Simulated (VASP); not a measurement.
Input of a VASP 6.6.1 run:

INCAR

```
SYSTEM = AlFe
PREC     = Accurate       ! precision mode
ENCUT    = 520            ! plane-wave cutoff, eV
EDIFF    = 1E-6           ! SCF threshold, eV
ISMEAR   = -1             ! smearing method
SIGMA    = 0.1            ! smearing width, eV
LREAL    = .False.        ! projectors in reciprocal space
LASPH    = .True.         ! aspherical terms in the spheres
NELM     = 150            ! most SCF steps
ALGO     = Normal         ! electronic algorithm
ISIF     = 2              ! what is computed and relaxed
LWAVE    = .False.        ! write WAVECAR
LCHARG   = .False.        ! write CHGCAR
ISPIN    = 2              ! spin polarisation
MAGMOM   = 0 0 3 -3       ! initial moments
LORBIT   = 11             ! projections on sites
LMAXMIX  = 4              ! l up to which the mixer works
GGA      = PE             ! functional
NBANDS   = 23             ! bands
```

The input KPOINTS:

```
Automatic mesh
0
Gamma
  10 10 5
  0 0 0
```

File POSCAR:

```
AlFe
1.0
    2.9100000000      0.0000000000      0.0000000000
    0.0000000000      2.9100000000      0.0000000000
    0.0000000000      0.0000000000      5.8200000000
Al Fe
2 2
Direct
    0.0000000000      0.0000000000      0.0000000000
    0.0000000000      0.0000000000      0.5000000000
    0.5000000000      0.5000000000      0.2500000000
    0.5000000000      0.5000000000      0.7500000000
```

Potentials or basis: VASP PAW PBE potentials, release 64 (Al, Fe).

Run with:

```bash
$ cat potpaw_PBE.64/Al/POTCAR potpaw_PBE.64/Fe/POTCAR > POTCAR
$ mpirun -np 1 vasp_std > vasp.out
```

Question: Predict the net moment.

Answer: 0.00 μB per cell.

Question: What does it give for the band gap on the k mesh?

Answer: Zero (filled and empty bands overlap).

Question: Estimate the site moments.

Answer: Al +0.00; Fe +0.73, -0.73 μB.

Question: Predict the pressure.

Answer: -5.6 GPa.

Stress tensor (GPa, compression positive):
```
-6.14  0.00  0.00
 0.00 -6.14  0.00
 0.00  0.00 -4.41
```

Caveat: the cell stands under tension; the antiferromagnetic order is the one typed at the start, and another may lie lower.

The PBE single point behind this (4 atoms in its input) took 1.8 min (wall time) on one MPI rank of Intel Xeon 8481C. The host was shared with other jobs, which can slow a run.
